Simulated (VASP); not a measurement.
# TiAl6Ni5 (P4/mmm) in VASP: a series of runs

Runs on TiAl6Ni5. Level: PBE. Tasks: single point.

Program: VASP 6.6.1. These are calculated values, not measurements. Logs are shortened: lines on timing, memory, paths and dates and some standing lists are left out, and cuts for length are marked.

### Step 1. The cell of the first run

It takes space group P4/mmm (No. 123, tetragonal). Conventional cell: a = 2.891 Å, b = 2.891 Å, c = 18.361 Å, α = 90.00°, β = 90.00°, γ = 90.00°. Within 3.7 Å of Ti (site symmetry 4/mmm) lie 8 Al at 2.83 Å and 4 Ti at 2.89 Å and 2 Ni at 3.41 Å. Within 3.3 Å of Al (site symmetry 4mm) lie 8 Ni at 2.50 Å and 6 Al at 2.89 Å. Al (site symmetry 4mm) has 8 Ni at 2.50 Å and 6 Al at 2.89 Å within 3.3 Å. Within 3.3 Å of Al (site symmetry 4mm) lie 4 Ni at 2.51 Å and 4 Ti at 2.83 Å and 5 Al at 2.89 Å. Ni (site symmetry 4mm) has 8 Al at 2.50 Å and 6 Ni at 2.88 to 2.89 Å within 3.3 Å. Ni (site symmetry 4/mmm) has 8 Al at 2.50 Å and 6 Ni at 2.89 Å within 3.3 Å. Ni (site symmetry 4mm) has 8 Al at 2.50 to 2.51 Å and 5 Ni at 2.88 to 2.89 Å and 1 Ti at 3.41 Å within 3.5 Å.

### Step 2. Single point, PBE

Contents of INCAR:

```
SYSTEM = TiAl6Ni5
PREC = Accurate
ENCUT = 520
EDIFF = 1E-6
ISMEAR = 0
SIGMA = 0.1
LREAL = .FALSE.
LASPH = .TRUE.
NELM = 100
ALGO = Fast
ISIF = 2
LWAVE = .FALSE.
LCHARG = .TRUE.
GGA = PE
LELF = .TRUE.
LVHAR = .TRUE.
NBANDS = 52
```

Contents of KPOINTS:

```
regular mesh
0
G
  14 14 2
  0 0 0
```

Contents of POSCAR:

```
TiAl6Ni5
1.0
    2.8911926279      0.0000000000      0.0000000000
    0.0000000000      2.8911926279      0.0000000000
    0.0000000000      0.0000000000     18.3607441018
Ti Al Ni
1 6 5
Direct
    0.5000000000      0.5000000000      0.0000000000
    0.0000000000      0.0000000000      0.7359742372
    0.0000000000      0.0000000000      0.5786893522
    0.0000000000      0.0000000000      0.4213106478
    0.0000000000      0.0000000000      0.2640257628
    0.0000000000      0.0000000000      0.1066102356
    0.0000000000      0.0000000000      0.8933897644
    0.5000000000      0.5000000000      0.6573807285
    0.5000000000      0.5000000000      0.5000000000
    0.5000000000      0.5000000000      0.3426192715
    0.5000000000      0.5000000000      0.1855861763
    0.5000000000      0.5000000000      0.8144138237
```

Potentials or basis: VASP PAW PBE potentials, release 64 (Ti_sv, Al, Ni).

Command:

```
cat potpaw_PBE.64/Ti_sv/POTCAR potpaw_PBE.64/Al/POTCAR potpaw_PBE.64/Ni/POTCAR > POTCAR
mpirun -np 1 vasp_std > vasp.out
```

OUTCAR:

```text
SYSTEM = TiAl6Ni5
   PREC = Accurate
   ENCUT = 520
   EDIFF = 1E-6
   ISMEAR = 0
   LREAL = .FALSE.
   LASPH = .TRUE.
   NELM = 100
   ISIF = 2
   GGA = PE

 ion  position               nearest neighbor table
   1  0.500  0.500  0.000-   6 2.83   7 2.83   6 2.83   7 2.83   6 2.83   7 2.83   6 2.83   7 2.83

   2  0.000  0.000  0.736-  12 2.50  12 2.50  12 2.50  12 2.50   8 2.50   8 2.50   8 2.50   8 2.50
                             3 2.89   7 2.89
   3  0.000  0.000  0.579-   9 2.50   9 2.50   9 2.50   9 2.50   8 2.50   8 2.50   8 2.50   8 2.50
                             2 2.89   4 2.89
   4  0.000  0.000  0.421-   9 2.50   9 2.50   9 2.50   9 2.50  10 2.50  10 2.50  10 2.50  10 2.50
                             5 2.89   3 2.89
   5  0.000  0.000  0.264-  11 2.50  11 2.50  11 2.50  11 2.50  10 2.50  10 2.50  10 2.50  10 2.50
                             4 2.89   6 2.89
   6  0.000  0.000  0.107-  11 2.51  11 2.51  11 2.51  11 2.51   1 2.83   1 2.83   1 2.83   1 2.83
                             5 2.89
   7  0.000  0.000  0.893-  12 2.51  12 2.51  12 2.51  12 2.51   1 2.83   1 2.83   1 2.83   1 2.83
                             2 2.89
   8  0.500  0.500  0.657-   2 2.50   2 2.50   2 2.50   2 2.50   3 2.50   3 2.50   3 2.50   3 2.50
                            12 2.88   9 2.89
   9  0.500  0.500  0.500-   3 2.50   4 2.50   3 2.50   4 2.50   3 2.50   4 2.50   3 2.50   4 2.50
                             8 2.89  10 2.89
  10  0.500  0.500  0.343-   5 2.50   5 2.50   5 2.50   5 2.50   4 2.50   4 2.50   4 2.50   4 2.50
                            11 2.88   9 2.89
  11  0.500  0.500  0.186-   5 2.50   5 2.50   5 2.50   5 2.50   6 2.51   6 2.51   6 2.51   6 2.51
                            10 2.88
  12  0.500  0.500  0.814-   2 2.50   2 2.50   2 2.50   2 2.50   7 2.51   7 2.51   7 2.51   7 2.51
                             8 2.88

  LATTYP: Found a simple tetragonal cell.
 ALAT       =     2.8911926279
 C/A-ratio  =     6.3505779327

  Lattice vectors:

 A1 = (   2.8911926279,   0.0000000000,   0.0000000000)
 A2 = (   0.0000000000,   2.8911926279,   0.0000000000)
 A3 = (   0.0000000000,   0.0000000000,  18.3607441018)

Analysis of symmetry for initial positions (statically):
=====================================================================
 Subroutine PRICEL returns:
 Original cell was already a primitive cell.

 Routine SETGRP: Setting up the symmetry group for a
 simple tetragonal supercell.

 Subroutine GETGRP returns: Found 16 space group operations
 (whereof 16 operations were pure point group operations)
 out of a pool of 16 trial point group operations.

The static configuration has the point symmetry D_4h.

[... 148 lines left out ...]
   EFERMI_NEDOS =   21; number of points for ismear=-14 and -15
   IALGO  =     68    algorithm
   IMIX   =      4    mixing-type and parameters
     AMIX     =   0.40;   BMIX     =  1.00
     AMIX_MAG =   1.60;   BMIX_MAG =  1.00
  volume/ion in A,a.u.               =      12.79        86.31
  Fermi-wavevector in a.u.,A,eV,Ry     =   1.317518  2.489749 23.617740  1.735855
  Thomas-Fermi vector in A             =   2.447554
   LORBIT       =      0    0 simple, 1 ext, 2 COOP (PROOUT), +10 PAW based schemes
   GGA     = PE    functional components
   LHFCALC =     F    Hartree Fock is set to
   AEXX    =    0.0000 exact exchange contribution
   IVDW    =     0    specifies the selected vdW correction
   LEPSILON=     F    determine dielectric tensor
   LRPA    =     F    only Hartree local field effects (RPA)
 non-spin polarized calculation
 RMM-DIIS sequential band-by-band and
 Gauss-broadening in eV      SIGMA  =   0.10
  energy-cutoff  :      520.00
  volume of cell :      153.48
 maximum number of plane-waves:      4180
 NGX is ok and might be reduce to    24

 number of electron      80.0000046 magnetization

 Free energy of the ion-electron system (eV)
  ---------------------------------------------------
  ext. energy  EPLUGINS =         0.00000000
  ---------------------------------------------------
  free energy    TOTEN  =       -65.13224356 eV

  energy without entropy =      -65.10122299  energy(sigma->0) =      -65.11673328

 E-fermi :   9.5268     XC(G=0): -11.7885

 val. band max:        9.5229253416   @ k =   0.4286   0.3571   0.5000
 cond. band min:       9.5503090450   @ k =   0.3571   0.0000   0.0000
 fundamental gap:      0.0273837034
 Fermi energy:         9.5268190913

 k-point     1 :       0.0000    0.0000    0.0000
  band No.  band energies     occupation
      1     -47.1174      2.00000
      2     -23.5331      2.00000
      3     -23.1162      2.00000
      4     -23.1162      2.00000
      5      -1.4068      2.00000
      6      -1.0013      2.00000
[... 1309 lines left out ...]
     51      13.5717      0.00000
     52      13.9545      0.00000

 [... further k-points ...]

------------------------ aborting loop because EDIFF is reached ----------------------------------------

  FORCE on cell =-STRESS in cart. coord.  units (eV):
  Direction    XX          YY          ZZ          XY          YZ          ZX
  --------------------------------------------------------------------------------------
  -------------------------------------------------------------------------------------
  Total       -0.0184845     -0.0184845     -0.0357516      0.0000000      0.0000000      0.0000000
  in kB       -0.1929630     -0.1929630     -0.3732174      0.0000000      0.0000000      0.0000000
  external PRESSURE =      -0.2530478 kB  Pullay stress =       0.0000000 kB

 VOLUME and BASIS-vectors are now :
 -----------------------------------------------------------------------------
  energy-cutoff  :      520.00
  volume of cell :      153.48
      direct lattice vectors                 reciprocal lattice vectors
     2.891192628  0.000000000  0.000000000     0.345878026  0.000000000  0.000000000
     0.000000000  2.891192628  0.000000000     0.000000000  0.345878026  0.000000000
     0.000000000  0.000000000 18.360744102     0.000000000  0.000000000  0.054464024

 POSITION                                       TOTAL-FORCE (eV/Angst)
 -----------------------------------------------------------------------------------
      1.44560      1.44560      0.00000         0.000000      0.000000      0.000000
      0.00000      0.00000     13.51303         0.000000      0.000000      0.000755
      0.00000      0.00000     10.62517         0.000000      0.000000      0.000923
      0.00000      0.00000      7.73558         0.000000      0.000000     -0.000923
      0.00000      0.00000      4.84771        -0.000000      0.000000     -0.000755
      0.00000      0.00000      1.95744         0.000000     -0.000000      0.001361
      0.00000      0.00000     16.40330         0.000000     -0.000000     -0.001361
      1.44560      1.44560     12.07000         0.000000      0.000000     -0.004438
      1.44560      1.44560      9.18037         0.000000      0.000000      0.000000
      1.44560      1.44560      6.29074         0.000000     -0.000000      0.004438
      1.44560      1.44560      3.40750         0.000000     -0.000000     -0.004629
      1.44560      1.44560     14.95324         0.000000      0.000000      0.004629
 -----------------------------------------------------------------------------------
    total drift:                                0.000000     -0.000000      0.000000

  FREE ENERGIE OF THE ION-ELECTRON SYSTEM (eV)
  ---------------------------------------------------
  free  energy   TOTEN  =       -65.1322435641 eV

  energy  without entropy=      -65.1012229865  energy(sigma->0) =      -65.11673328
```

stdout:

```text
POSCAR found type information on POSCAR TiAlNi
 POSCAR found :  3 types and      12 ions
 scaLAPACK will be used
 LDA part: xc-table for (Slater+PW92), standard interpolation
 POSCAR, INCAR and KPOINTS ok, starting setup
 FFT: planning ... GRIDC
 FFT: planning ... GRID_SOFT
 FFT: planning ... GRID
 WAVECAR not read
 entering main loop
WARNING in EDDRMM: call to ZHEGV failed, returncode =   6  3     21
WARNING in EDDRMM: call to ZHEGV failed, returncode =   8  4     21
```

Run time: 16 min. Hardware: 1 thread of Intel Xeon Platinum 8488C (Sapphire Rapids), shared host; peak memory 0.59 GiB.

Results:

```yaml
Free_energy: -65.1322 eV
Pressure: 0.0 GPa
Largest_force: 0.005 eV/Å
Band_gap_on_the_k_mesh: zero (bands 40 and 41 overlap by 1.53 eV)
```

Forces on the atoms (eV/Å):
```
Ti   0.000  0.000  0.000
Al   0.000  0.000  0.001
Al   0.000  0.000  0.001
Al   0.000  0.000 -0.001
Al   0.000  0.000 -0.001
Al   0.000  0.000  0.001
Al   0.000  0.000 -0.001
Ni   0.000  0.000 -0.004
Ni   0.000  0.000  0.000
Ni   0.000  0.000  0.004
Ni   0.000  0.000 -0.005
Ni   0.000  0.000  0.005
```

Spin polarisation is off, so any magnetic state and its effect on volume and gap are missing.

### Step 3. Single point, PBE

Contents of INCAR:

```
PREC = Accurate ; ENCUT = 520
EDIFF = 1E-7 ; ISMEAR = 0
SIGMA = 0.1 ; LREAL = F
LASPH = T ; NELM = 80
ALGO = Fast ; ISIF = 2
LWAVE = F ; LCHARG = T
GGA = PE ; LELF = T
LVHAR = T ; NBANDS = 52
```

Contents of KPOINTS:

```
Automatic mesh
0
Gamma
  14 14 2
```

POSCAR is that of step 2.

Potentials or basis: VASP PAW PBE potentials, release 64 (Ti_sv, Al, Ni).

Command:

```
cat potpaw_PBE.64/Ti_sv/POTCAR potpaw_PBE.64/Al/POTCAR potpaw_PBE.64/Ni/POTCAR > POTCAR
mpirun -np 1 vasp_std > vasp.out
```

Wall time 19 min (1 thread of Intel Xeon Platinum 8488C (Sapphire Rapids), shared host); peak memory 0.59 GiB.

Results (log left out):

```
Free energy            : -65.1322 eV
Pressure               : 0.0 GPa
Largest force          : 0.005 eV/Å
Band gap on the k mesh : zero (bands 40 and 41 overlap by 1.53 eV)
```

Forces in eV/Å, atoms in the order of the input:
```
Ti   0.000  0.000  0.000
Al   0.000  0.000  0.001
Al   0.000  0.000  0.001
Al   0.000  0.000 -0.001
Al   0.000  0.000 -0.001
Al   0.000  0.000  0.001
Al   0.000  0.000 -0.001
Ni   0.000  0.000 -0.004
Ni   0.000  0.000  0.000
Ni   0.000  0.000  0.004
Ni   0.000  0.000 -0.005
Ni   0.000  0.000  0.005
```

Levels at points of the mesh, in eV from the Fermi level:
| k point | band 35 | band 36 | band 37 | band 38 | band 39 | band 40 | band 41 | band 42 | band 43 | band 44 |
| --- | --- | --- | --- | --- | --- | --- | --- | --- | --- | --- |
| (0.00, 0.00, 0.00) | -1.43 | -1.42 | -0.70 | -0.50 | -0.47 | 0.54 | 1.32 | 1.76 | 1.76 | 2.62 |
| (0.50, 0.00, 0.00) | -1.74 | -1.58 | -1.47 | -1.05 | -0.75 | -0.74 | -0.63 | -0.63 | -0.40 | 1.53 |
| (0.50, 0.50, 0.00) | -0.78 | -0.78 | -0.57 | -0.57 | 0.31 | 0.85 | 0.85 | 1.07 | 1.07 | 1.49 |
| (0.00, 0.00, 0.50) | -1.43 | -1.42 | -0.70 | -0.63 | -0.08 | 0.13 | 1.36 | 1.76 | 1.76 | 2.92 |
| (0.50, 0.00, 0.50) | -1.73 | -1.58 | -1.47 | -0.94 | -0.89 | -0.67 | -0.65 | -0.63 | -0.40 | 1.61 |
| (0.50, 0.50, 0.50) | -0.95 | -0.95 | 0.09 | 0.09 | 0.10 | 0.10 | 0.31 | 1.49 | 1.57 | 1.62 |

Spin polarisation is off, so any magnetic state and its effect on volume and gap are missing.

The gap in the log of VASP goes by the Fermi energy; the results here count the filled bands.